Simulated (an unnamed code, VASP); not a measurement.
**CaF2: VASP beside the unnamed code**

The input INCAR:

```
ALGO = Normal
EDIFF = 1E-7
EDIFFG = -0.02
ENCUT = 600
GGA = CA
GGA_COMPAT = False
IBRION = 2
ISIF = 3
ISMEAR = 0
LASPH = True
LCHARG = False
LREAL = False
LWAVE = False
NELM = 120
NELMIN = 4
NSW = 80
PREC = Accurate
SIGMA = 0.01
```

KPOINTS

```
k-points
0
Gamma
  6 6 6
```

POSCAR

```
CaF2
1.0
    0.0000000000      2.7310000000      2.7310000000
    2.7310000000      0.0000000000      2.7310000000
    2.7310000000      2.7310000000      0.0000000000
Ca F
1 2
Direct
    0.0000000000      0.0000000000      0.0000000000
    0.2500000000      0.2500000000      0.2500000000
    0.7500000000      0.7500000000      0.7500000000
```

Input for the unnamed code:

```yaml
crystal:
  lattice:
    - [0.0, 2.731, 2.731]
    - [2.731, 0.0, 2.731]
    - [2.731, 2.731, 0.0]
  atoms:
    - { symbol: Ca, position: [0.0, 0.0, 0.0] }
    - { symbol: F, position: [0.25, 0.25, 0.25] }
    - { symbol: F, position: [0.75, 0.75, 0.75] }
basis:
  ecutwfc: 510.0
kpoints:
  mp_grid:
    grid: [6, 6, 6]
    shift: [0.0, 0.0, 0.0]
hamiltonian:
  xc: lda
  dispersion: none
scf:
  occupations:
    method: fixed
relax:
  f_tol: 0.02
  cell: {}
```

Alike in both runs: task relaxation of cell and atoms; functional LDA; k mesh 6 × 6 × 6; no spin polarisation.

|  | VASP | unnamed code |
| --- | --- | --- |
| version | VASP 6.6.1 | unnamed code |
| potentials or method | VASP PAW LDA potentials, release 64 (Ca_sv, F), cutoff 600 eV | plane waves, PAW |
| occupations | gaussian, width 0.01 eV | fixed |
| valence electrons in the cell | 24 | 24 |

|  | VASP | unnamed code | unnamed code less VASP |
| --- | --- | --- | --- |
| relaxed volume (Å³/atom) | 12.64 | 12.59 | -0.047 |
| relaxed length of the cell vector where the two differ most in proportion (Å) | 3.771 | 3.766 | -0.0047 |

LDA's correlation is that of Perdew and Zunger in VASP and of Perdew and Wang (1992) in the unnamed code.
